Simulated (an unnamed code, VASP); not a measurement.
**One calculation of C21O, two programs**

```
C O
1.0
     5.03042    0.00000    0.00000
     0.00000    3.55705    0.00000
     0.00000    0.00000   23.82514
C O
21 1
Direct
  0.25000 0.00000 0.16789
  0.75000 0.00000 0.16789
  0.00000 0.25000 0.16789
  0.50000 0.25000 0.16789
  0.00000 0.50000 0.22067
  0.50000 0.50000 0.22067
  0.25000 0.75000 0.22067
  0.75000 0.75000 0.22067
  0.25000 0.00238 0.27332
  0.75000 0.00238 0.27332
  0.00000 0.24762 0.27332
  0.50000 0.24762 0.27332
  0.00000 0.50947 0.32757
  0.50000 0.50947 0.32757
  0.25000 0.74053 0.32757
  0.75000 0.74053 0.32757
  0.25000 0.02867 0.37251
  0.75000 0.02867 0.37251
  0.00000 0.22133 0.37251
  0.50000 0.22133 0.37251
  0.37500 0.27867 0.55509
  0.37500 0.27867 0.50682
```

Alike in both runs: task single point; functional PBE; dispersion D3(BJ); k mesh 5 × 8 × 1; occupations gaussian, width 0.05 eV; no spin polarisation.

|  | VASP | unnamed code |
| --- | --- | --- |
| version | VASP 6.6.1 | unnamed code |
| potentials or method | VASP PAW PBE potentials, release 64 (C, O) | scalar-relativistic, plane waves, PAW |
| plane-wave cutoff (eV) | 520 | 420 |
| valence electrons in the cell | 90 | 90 |

The unnamed code gave:

| Item | Value |
| --- | --- |
| gap on the k mesh at the Fermi level (eV) | none |
| rms of the force components (eV/Å) | 1.167 |
| work function, face that differs most (eV) | 5.67 |

Task: Which values does VASP return?

Result: gap on the k mesh at the Fermi level (eV): none; rms of the force components (eV/Å): 1.138; work function, face that differs most (eV): 5.63.

A gap of «none» marks a metal or a gap that the smearing closes. The unnamed code's warnings: xc potential rough in thin density.

Noted on VASP's run: the standard files for N, O and F lose accuracy on very short bonds.

Time and hardware:

|  | VASP | unnamed code |
| --- | --- | --- |
| wall time | not given | 51 s |
| run on | 1 core | 2 threads |
| processor | virtual AMD Turin | Arm Neoverse V2 |
| launch command | `mpirun -np 1 vasp_std > vasp.out` | `dft run input.yaml --threads 2 --pin off --max-ram 6144MiB --backend cpu --events-out ev --progress --plain --runs-dir out` |

Each time is that of a single run on a host shared with other jobs, which can slow it. A time includes anything else that the run computed. The unnamed code was a development build.
